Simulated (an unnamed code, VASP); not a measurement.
## C: VASP beside the unnamed code

The input INCAR:

```
SYSTEM = C
ALGO = Normal ; EDIFF = 1E-6
EDIFFG = -0.005 ; ENCUT = 600
GGA = PE ; IBRION = 2
ISIF = 3 ; ISMEAR = -1
IVDW = 13 ; LASPH = .True.
LCHARG = .False. ; LREAL = .False.
LWAVE = .False. ; NELM = 80
NSW = 100 ; PREC = Accurate
SIGMA = 0.03
```

Contents of KPOINTS:

```
k-points
0
Gamma
  16 16 16
  0 0 0
```

Contents of POSCAR:

```
C
1.0
   -1.4062500000      1.4062500000      1.4062500000
    1.4062500000     -1.4062500000      1.4062500000
    1.4062500000      1.4062500000     -1.4062500000
C
1
Direct
    0.0000000000      0.0000000000      0.0000000000
```

Input for the unnamed code:

```yaml
crystal:
  lattice:
    - [-1.40625, 1.40625, 1.40625]
    - [1.40625, -1.40625, 1.40625]
    - [1.40625, 1.40625, -1.40625]
  atoms:
    - { symbol: C, position: [0.0, 0.0, 0.0] }
kpoints:
  mp_grid: { grid: [16, 16, 16] }
scf:
  occupations: { method: fermi_dirac, width: 0.03 }
hamiltonian:
  xc: pbe
  pseudopotentials: { kind: paw }
  dispersion: d4
output:
  forces: true
  stress: true
relax:
  f_tol: 0.005
  max_steps: 80
  cell: {}
basis:
  xc_grid: 3
```

Alike in both runs: task relaxation of cell and atoms; functional PBE; dispersion D4; k mesh 16 × 16 × 16; occupations fermi-dirac, width 0.03 eV; no spin polarisation.

|  | VASP | unnamed code |
| --- | --- | --- |
| version | VASP 6.6.1 | unnamed code |
| potentials or method | VASP PAW PBE potentials, release 64 (C) | PAW with the unnamed code's default frozen-core files, scalar-relativistic |
| plane-wave cutoff (eV) | 600 | 420 |
| valence electrons in the cell | 4 | 4 |

|  | VASP | unnamed code | unnamed code less VASP |
| --- | --- | --- | --- |
| relaxed volume (Å³/atom) | 6.70 | 6.70 | 0.000 |
| relaxed cell length with the largest relative difference (Å) | 2.057 | 2.057 | 0.0000 |

The unnamed code's warnings: dispersion switch in reach, relaxed geometry near dispersion switch.

Noted on VASP's run: the volume moved by over 15 %.

Cost of the runs:

- unnamed code: 37 s of wall time on 1 thread (processor not recorded), started by `dft run input.yaml --threads 1 --pin off --max-ram 2048MiB --backend cpu --events-out ev --progress --plain --runs-dir out`.

Each time is that of a single run on a shared host, so it is rough. The unnamed code's time covers its whole relaxation, of 14 steps. The unnamed code was a development build.
